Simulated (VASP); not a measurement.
# Ni (I4_1/amd) in VASP: single point with PBE

Aim: the single point of Ni with PBE.

Program: VASP 6.6.1. These are calculated values, not measurements. Logs are shortened: lines on timing, memory, paths and dates and some standing lists are left out, and cuts for length are marked.

**1. The cell of the first run**

The structure is tetragonal, space group I4_1/amd (No. 141). Conventional cell: a = 3.863 Å, b = 3.863 Å, c = 2.092 Å, α = 90.00°, β = 90.00°, γ = 90.00°. Within 2.7 Å of Ni (site symmetry -4m2) lie 10 Ni at 2.00 to 2.49 Å.

**2. Single point, PBE, collinear spin, ferromagnetic start**

INCAR reads:

```
SYSTEM = Ni
PREC     = Accurate       ! precision mode
ENCUT    = 520            ! plane-wave cutoff, eV
EDIFF    = 1E-7           ! SCF threshold, eV
ISMEAR   = -1             ! smearing method
SIGMA    = 0.08           ! smearing width, eV
LREAL    = .False.        ! projectors in reciprocal space
LASPH    = .True.         ! aspherical terms in the spheres
NELM     = 150            ! most SCF steps
ALGO     = Normal         ! electronic algorithm
ISIF     = 2              ! what is computed and relaxed
LWAVE    = .False.        ! write WAVECAR
LCHARG   = .False.        ! write CHGCAR
ISPIN    = 2              ! spin polarisation
MAGMOM   = 1 1            ! initial moments
LORBIT   = 11             ! projections on sites
LMAXMIX  = 4              ! l up to which the mixer works
GGA      = PE             ! functional
NBANDS   = 21             ! bands
```

KPOINTS reads:

```
regular mesh
0
Gamma
  21 21 21
  0 0 0
```

POSCAR reads:

```
Ni
1.0
   -1.9314892079      1.9314892079      1.0460175675
    1.9314892079     -1.9314892079      1.0460175675
    1.9314892079      1.9314892079     -1.0460175675
Ni
2
Direct
   -0.3750000000     -0.1250000000     -0.2500000000
    0.3750000000      0.1250000000      0.2500000000
```

Potentials or basis: VASP PAW PBE potentials, release 64 (Ni).

The run is started by

```sh
> cat potpaw_PBE.64/Ni/POTCAR > POTCAR
> mpirun -np 1 vasp_std > vasp.out
```

OUTCAR:

```text
SYSTEM = Ni
   PREC = Accurate
   ENCUT = 520
   EDIFF = 1E-7
   ISMEAR = -1
   LREAL = .False.
   LASPH = .True.
   NELM = 150
   ISIF = 2
   ISPIN = 2
   LORBIT = 11
   GGA = PE

 ion  position               nearest neighbor table
   1  0.625  0.875  0.750-   2 2.00   2 2.00   2 2.00   2 2.00   2 2.49   2 2.49   2 2.49   2 2.49

   2  0.375  0.125  0.250-   1 2.00   1 2.00   1 2.00   1 2.00   1 2.49   1 2.49   1 2.49   1 2.49

  LATTYP: Found a body centered tetragonal cell.
 ALAT       =     3.8629784158
 C/A-ratio  =     0.5415601409

  Lattice vectors:

 A1 = (  -1.9314892079,   1.9314892079,   1.0460175675)
 A2 = (   1.9314892079,  -1.9314892079,   1.0460175675)
 A3 = (   1.9314892079,   1.9314892079,  -1.0460175675)

Analysis of symmetry for initial positions (statically):
=====================================================================
 Subroutine PRICEL returns:
 Original cell was already a primitive cell.

 Routine SETGRP: Setting up the symmetry group for a
 body centered tetragonal supercell.

 Subroutine GETGRP returns: Found 16 space group operations
 (whereof  4 operations were pure point group operations)
 out of a pool of 16 trial point group operations.

The static configuration has the point symmetry C_2h.
 The point group associated with its full space group is D_4h.

Analysis of symmetry for dynamics (positions and initial velocities):
=====================================================================
 Subroutine PRICEL returns:
 Original cell was already a primitive cell.

 Routine SETGRP: Setting up the symmetry group for a
 body centered tetragonal supercell.

 Subroutine GETGRP returns: Found 16 space group operations
 (whereof  4 operations were pure point group operations)
 out of a pool of 16 trial point group operations.

The dynamic configuration has the point symmetry C_2h.
 The point group associated with its full space group is D_4h.

Analysis of structural, dynamic, and magnetic symmetry:
=====================================================================
 Subroutine PRICEL returns:
 Original cell was already a primitive cell.

 Routine SETGRP: Setting up the symmetry group for a
 body centered tetragonal supercell.

 Subroutine GETGRP returns: Found 16 space group operations
 (whereof  4 operations were pure point group operations)
 out of a pool of 16 trial point group operations.

The overall configuration has the point symmetry C_2h.
 The point group associated with its full space group is D_4h.

 Subroutine INISYM returns: Found 16 space group operations
 (whereof  4 operations are pure point group operations),
 and found     1 'primitive' translations

----------------------------------------------------------------------------------------

                                     Primitive cell

  volume of cell :      15.6093

  direct lattice vectors                    reciprocal lattice vectors
    -1.931489208  1.931489208  1.046017568     0.000000000  0.258867613  0.478003444
     1.931489208 -1.931489208  1.046017568     0.258867613  0.000000000  0.478003444
     1.931489208  1.931489208 -1.046017568     0.258867613  0.258867613  0.000000000

  length of vectors
     2.924970747  2.924970747  2.924970747     0.543598872  0.543598872  0.366094089

  position of ions in fractional coordinates (direct lattice)
     0.625000000  0.875000000  0.750000000
     0.375000000  0.125000000  0.250000000

  ion indices of the primitive-cell ions
   primitive index   ion index
                 1           1
                 2           2

----------------------------------------------------------------------------------------

 KPOINTS: regular mesh

Automatic generation of k-mesh.
 Grid dimensions read from file:
 generate k-points for:   21   21   21

 Generating k-lattice:

  Cartesian coordinates                     Fractional coordinates (reciprocal lattice)
     0.000000000  0.012327029  0.022762069     0.047619048  0.000000000 -0.000000000
     0.012327029  0.000000000  0.022762069     0.000000000  0.047619048 -0.000000000
     0.012327029  0.012327029  0.000000000     0.000000000  0.000000000  0.047619048

  Length of vectors
     0.025885661  0.025885661  0.017433052

  Shift w.r.t. Gamma in fractional coordinates (k-lattice)
     0.000000000  0.000000000  0.000000000

 Subroutine IBZKPT returns following result:
 ===========================================

 Found    726 irreducible k-points:

 Following reciprocal coordinates:
            Coordinates               Weight
  0.000000  0.000000  0.000000      1.000000
  0.047619  0.000000 -0.000000      8.000000
  0.095238 -0.000000  0.000000      8.000000
  0.142857 -0.000000  0.000000      8.000000
  0.190476 -0.000000  0.000000      8.000000
  0.238095  0.000000  0.000000      8.000000
[... 16 lines left out ...]
 -0.428571  0.047619  0.000000     16.000000
 -0.380952  0.047619  0.000000     16.000000
 [... further k-points ...]
   k-points           NKPTS =    726   k-points in BZ     NKDIM =    726   number of bands    NBANDS=     21
   number of dos      NEDOS =    301   number of ions     NIONS =      2
   total plane-waves  NPLWV =  13824
   dimension x,y,z NGX =    24 NGY =   24 NGZ =   24
   dimension x,y,z NGXF=    48 NGYF=   48 NGZF=   48
   ions per type =               2
   NGX,Y,Z   is equivalent  to a cutoff of  13.64, 13.64, 13.64 a.u.
   NGXF,Y,Z  is equivalent  to a cutoff of  27.28, 27.28, 27.28 a.u.
 SYSTEM =  Ni
   PREC   = accura    normal or accurate (medium, high low for compatibility)
   ISTART =      0    job   : 0-new  1-cont  2-samecut
   ICHARG =      2    charge: 1-file 2-atom 10-const
   ISPIN  =      2    spin polarized calculation?
   LNONCOLLINEAR =      F non collinear calculations
   LSORBIT =      F    spin-orbit coupling
   LASPH  =      T    aspherical Exc in radial PAW
   ENCUT  =  520.0 eV  38.22 Ry    6.18 a.u.   5.44  5.44  5.44*2*pi/ulx,y,z
   NELM   =    150;   NELMIN=  2; NELMDL= -5     # of ELM steps
   EDIFF  = 0.1E-06   stopping-criterion for ELM
   LREAL  =      F    real-space projection
   EDIFFG = 0.1E-05   stopping-criterion for IOM
   NSW    =      0    number of steps for IOM
   IBRION =     -1    ionic relax: 0-MD 1-quasi-New 2-CG
   NFREE  =      0    steps in history (QN), initial steepest desc. (CG)
   ISIF   =      2    stress and relaxation
   ISYM   =      2    0-nonsym 1-usesym 2-fastsym
   POTIM  = 0.5000    time-step for ionic-motion
   TEBEG  =    0.0;   TEEND  =   0.0 temperature during run
   PSTRESS=    0.0 pullay stress
   NELECT =      20.0000    total number of electrons
   NUPDOWN=      -1.0000    fix difference up-down
   EMIN   =  10.00;   EMAX   =-10.00  energy-range for DOS
   EFERMI =   0.00;   METHOD = LEGACY
   ISMEAR =    -1;   SIGMA  =   0.08  broadening in eV -4-tet -1-fermi 0-gaus
   EFERMI_NEDOS =   21; number of points for ismear=-14 and -15
   IALGO  =     38    algorithm
   IMIX   =      4    mixing-type and parameters
     AMIX     =   0.40;   BMIX     =  1.00
     AMIX_MAG =   1.60;   BMIX_MAG =  1.00
  volume/ion in A,a.u.               =       7.80        52.67
  Fermi-wavevector in a.u.,A,eV,Ry     =   1.778103  3.360128 43.016877  3.161651
  Thomas-Fermi vector in A             =   2.843364
   LORBIT       =     11    0 simple, 1 ext, 2 COOP (PROOUT), +10 PAW based schemes
   GGA     = PE    functional components
   LHFCALC =     F    Hartree Fock is set to
   AEXX    =    0.0000 exact exchange contribution
   IVDW    =     0    specifies the selected vdW correction
   LEPSILON=     F    determine dielectric tensor
   LRPA    =     F    only Hartree local field effects (RPA)
 spin polarized calculation
  energy-cutoff  :      520.00
  volume of cell :       15.61
 maximum number of plane-waves:       436
 NGX is ok and might be reduce to    24

 number of electron      20.0000017 magnetization      -0.0192560

 number of electron      20.0000017 magnetization       0.0005077

 Free energy of the ion-electron system (eV)
  ---------------------------------------------------
  ext. energy  EPLUGINS =         0.00000000
  ---------------------------------------------------
  free energy    TOTEN  =        -6.85255071 eV

  energy without entropy =       -6.80460478  energy(sigma->0) =       -6.82857775

 E-fermi :  15.1793     XC(G=0): -15.2687

 val. band max:       15.1784972296   @ k =   0.2857   0.1905   0.1429
 cond. band min:      15.1797644711   @ k =  -0.0952   0.1429   0.0476
 fundamental gap:      0.0012672415
 Fermi energy:        15.1793399603

 spin component 1

 k-point     1 :       0.0000    0.0000    0.0000
  band No.  band energies     occupation
      1       3.6154      1.00000
      2       7.7066      1.00000
      3       9.5473      1.00000
      4      10.1138      1.00000
      5      10.7257      1.00000
      6      13.8268      1.00000
[... 13 lines left out ...]
     20      47.7363      0.00000
     21      48.5575      0.00000
[... 529 lines left out ...]
 k-point    24 :      -0.3810    0.0476    0.0000
  band No.  band energies     occupation
      1       7.9162      1.00000
      2       8.9036      1.00000
      3       9.8201      1.00000
      4      10.8045      1.00000
      5      11.5572      1.00000
      6      12.0105      1.00000
[... 13 lines left out ...]
     20      46.3531      0.00000
     21      48.9539      0.00000

 [... further k-points ...]

 spin component 2

 k-point     1 :       0.0000    0.0000    0.0000
  band No.  band energies     occupation
      1       3.6154      1.00000
      2       7.7067      1.00000
      3       9.5475      1.00000
      4      10.1140      1.00000
      5      10.7259      1.00000
      6      13.8271      1.00000
[... 13 lines left out ...]
     20      47.7363      0.00000
     21      48.5576      0.00000
[... 529 lines left out ...]
 k-point    24 :      -0.3810    0.0476    0.0000
  band No.  band energies     occupation
      1       7.9162      1.00000
      2       8.9037      1.00000
      3       9.8202      1.00000
      4      10.8047      1.00000
      5      11.5574      1.00000
      6      12.0106      1.00000
[... 13 lines left out ...]
     20      46.3532      0.00000
     21      48.9539      0.00000

 [... further k-points ...]

------------------------ aborting loop because EDIFF is reached ----------------------------------------

  FORCE on cell =-STRESS in cart. coord.  units (eV):
  Direction    XX          YY          ZZ          XY          YZ          ZX
  --------------------------------------------------------------------------------------
  -------------------------------------------------------------------------------------
  Total       18.1627083     18.1627083     18.3304886     -0.0000000      0.0000000     -0.0000000
  in kB     1864.2650079   1864.2650079   1881.4863974     -0.0000000      0.0000000     -0.0000000
  external PRESSURE =    1870.0054711 kB  Pullay stress =       0.0000000 kB

 VOLUME and BASIS-vectors are now :
 -----------------------------------------------------------------------------
  energy-cutoff  :      520.00
  volume of cell :       15.61
      direct lattice vectors                 reciprocal lattice vectors
    -1.931489208  1.931489208  1.046017568     0.000000000  0.258867613  0.478003444
     1.931489208 -1.931489208  1.046017568     0.258867613  0.000000000  0.478003444
     1.931489208  1.931489208 -1.046017568     0.258867613  0.258867613  0.000000000

 POSITION                                       TOTAL-FORCE (eV/Angst)
 -----------------------------------------------------------------------------------
      1.93149      0.96574      0.78451         0.000000      0.000000      0.000000
      0.00000      0.96574      0.26150        -0.000000     -0.000000     -0.000000
 -----------------------------------------------------------------------------------
    total drift:                               -0.000000      0.000000      0.000000

  FREE ENERGIE OF THE ION-ELECTRON SYSTEM (eV)
  ---------------------------------------------------
  free  energy   TOTEN  =        -6.8525507127 eV

  energy  without entropy=       -6.8046047839  energy(sigma->0) =       -6.82857775

 total charge

# of ion       s       p       d       tot
------------------------------------------
    1        0.714   0.868   8.704  10.285
    2        0.714   0.868   8.704  10.285
--------------------------------------------------
tot          1.427   1.735  17.408  20.570

 magnetization (x)

# of ion       s       p       d       tot
------------------------------------------
    1       -0.000  -0.000   0.000   0.000
    2       -0.000  -0.000   0.000   0.000
--------------------------------------------------
tot         -0.000  -0.000   0.000   0.000
```

It took 6 min on 1 thread of Intel Xeon Platinum 8259CL at 2.50GHz (Skylake/Cascade Lake), shared host; peak memory 0.43 GiB.

Results:

- Free energy: -6.8526 eV
- Pressure: 187.0 GPa
- Band gap on the k mesh: zero (filled and empty bands overlap)
- Net moment: 0.00 μB per cell

Stress tensor (GPa, compression positive):
```
186.43   0.00   0.00
  0.00 186.43   0.00
  0.00   0.00 188.15
```

Levels at points of the mesh, in eV from the Fermi level:
Spin up:
```
           k point  band 8  band 9  band 10  band 11  band 12  band 13
(0.00, 0.00, 0.00)   -1.30   -1.30     0.20     1.08     7.94     7.94
```
Spin down:
```csv
k point,band 8,band 9,band 10,band 11,band 12,band 13
"(0.00, 0.00, 0.00)",-1.30,-1.30,0.20,1.08,7.94,7.94
```

Caveat: the cell stands under pressure; the moments typed at the start vanished in this run.
